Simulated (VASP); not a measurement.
Runs of VASP 6.6.1 on SiO2 (eos). The structure is that of space group P3_221 (No. 154), or close to it. The cells are those of the table. 

```csv
task,cell,gap on the mesh (eV),pressure (GPa),largest force (eV/Å)
single point,"a = 4.695, b = 4.695, c = 5.246 Å, angles 90.0, 90.0, 120.0°, 9 atoms",6.16,4.7,0.02
relaxation of shape and atoms at fixed volume,"relaxed from a = 4.704, b = 4.704, c = 5.225 Å, angles 90.0, 90.0, 120.0°, 9 atoms",6.15,4.2,0.01
single point,"a = 4.918, b = 4.918, c = 5.412 Å, angles 90.0, 90.0, 120.0°, 9 atoms",5.73,-0.6,0.03
single point,"a = 4.755, b = 4.755, c = 5.282 Å, angles 90.0, 90.0, 120.0°, 9 atoms",6.04,2.9,0.02
single point,"a = 5.019, b = 5.019, c = 5.499 Å, angles 90.0, 90.0, 120.0°, 9 atoms",5.55,-2.1,0.01
single point,"a = 4.866, b = 4.866, c = 5.366 Å, angles 90.0, 90.0, 120.0°, 9 atoms",5.83,(a),0.02
single point,"a = 4.812, b = 4.812, c = 5.323 Å, angles 90.0, 90.0, 120.0°, 9 atoms",5.93,1.4,0.02
single point,"a = 4.969, b = 4.969, c = 5.455 Å, angles 90.0, 90.0, 120.0°, 9 atoms",5.65,(b),0.01
```

Alike in all rows: level LDA; potentials or basis VASP PAW LDA potentials, release 64 (Si, O); no spin polarisation; k mesh 6 × 6 × 4; cutoff (eV) 600; smearing gaussian 0.02 eV.

Question: Estimate the missing entries.

Answer: (a) 0.2; (b) -1.5.

A k mesh can miss the band edges.

Wall times with 9 atoms in the input: LDA single point (7 runs), 1.9 to 2.5 min each; LDA cell relaxation, 10 min. They ran on one MPI rank of Intel Xeon 8259CL. Launch command: `mpirun -np 1 vasp_std > vasp.out`. This isn't a like-for-like benchmark. The hosts were shared with other jobs, which can slow a run.
